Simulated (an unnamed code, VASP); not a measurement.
## One calculation of SnTe3, two programs

Contents of INCAR:

```
  PREC = Accurate
  ENCUT = 520
  EDIFF = 1E-7
  ISMEAR = -1
  SIGMA = 0.05
  LREAL = False
  LASPH = True
  NELM = 60
  ALGO = Normal
  ISIF = 2
  LWAVE = False
  LCHARG = True
  GGA = PE
  LELF = True
  LVHAR = True
  NBANDS = 24
```

KPOINTS

```
regular mesh
0
Gamma
  6 6 6
```

POSCAR

```
SnTe3
1.0
    0.0000000000      3.8612190000      3.8612190000
    3.8612190000      0.0000000000      3.8612190000
    3.8612190000      3.8612190000      0.0000000000
Te Sn
3 1
Direct
    0.5007980000      0.5096270000      0.4881580000
    0.7532820000      0.7468250000      0.7493670000
    0.2405010000      0.2563630000      0.2558820000
   -0.0002900000      0.0001040000     -0.0006580000
```

The input input.yaml:

```yaml
crystal:
  lattice:
    - [0.0, 3.861219, 3.861219]
    - [3.861219, 0.0, 3.861219]
    - [3.861219, 3.861219, 0.0]
  atoms:
    - { symbol: Te, position: [0.500798, 0.509627, 0.488158] }
    - { symbol: Te, position: [0.753282, 0.746825, 0.749367] }
    - { symbol: Te, position: [0.240501, 0.256363, 0.255882] }
    - { symbol: Sn, position: [-0.00029, 0.000104, -0.000658] }
hamiltonian:
  xc: pbe
  pseudopotentials: { kind: paw }
kpoints:
  mp_grid: { grid: [6, 6, 6] }
scf:
  occupations: { method: fermi_dirac, width: 0.05 }
output:
  forces: true
  stress: true
  eigenvalues: true
```

Change from the starting cell: atoms moved at random, drawn with an rms of 0.05 Å.

Alike in both runs: task single point; functional PBE; k mesh 6 × 6 × 6; occupations fermi-dirac, width 0.05 eV; no spin polarisation.

|  | VASP | unnamed code |
| --- | --- | --- |
| version | VASP 6.6.1 | unnamed code |
| potentials or method | VASP PAW PBE potentials, release 64 (Te, Sn_d) | unnamed-code PAW |
| plane-wave cutoff (eV) | 520 | 420 |
| valence electrons in the cell | 32 | 62 |

VASP gave:

```
gap on the k mesh at the Fermi level (eV)                     : none
pressure (GPa)                                                : 0.1
traceless stress, the component that is largest in VASP (GPa) : -0.32
rms of the force components (eV/Å)                            : 0.043
```

Task: What did the unnamed code give for the same quantities?

Result: gap on the k mesh at the Fermi level (eV): none; pressure (GPa): 0.2; traceless stress, the component that is largest in VASP (GPa): -0.31; rms of the force components (eV/Å): 0.043.

Atom by atom the forces differ by 0.000 eV/Å (rms over components). A gap of «none» marks a metal or a gap that the smearing closes. With one functional, cell and mesh, what is left measures potentials, basis and numerics. VASP's potentials hold 32 valence electrons a cell and the unnamed code's 62, so a difference there can come from the potentials and not from the codes.

Neither program's run includes spin-orbit coupling.

Time and hardware:

- unnamed code: 24 s of wall time on 2 threads of an Intel Xeon Platinum 8259CL (Skylake/Cascade Lake), started by `dft run input.yaml --threads 2 --pin off --max-ram 5120MiB --backend cpu --events-out ev --progress --plain --runs-dir out`.

Each run was timed once on a shared host, so it is rough. A run may also have computed things that aren't shown. The unnamed code was a development build. These times show the scale of the cost.
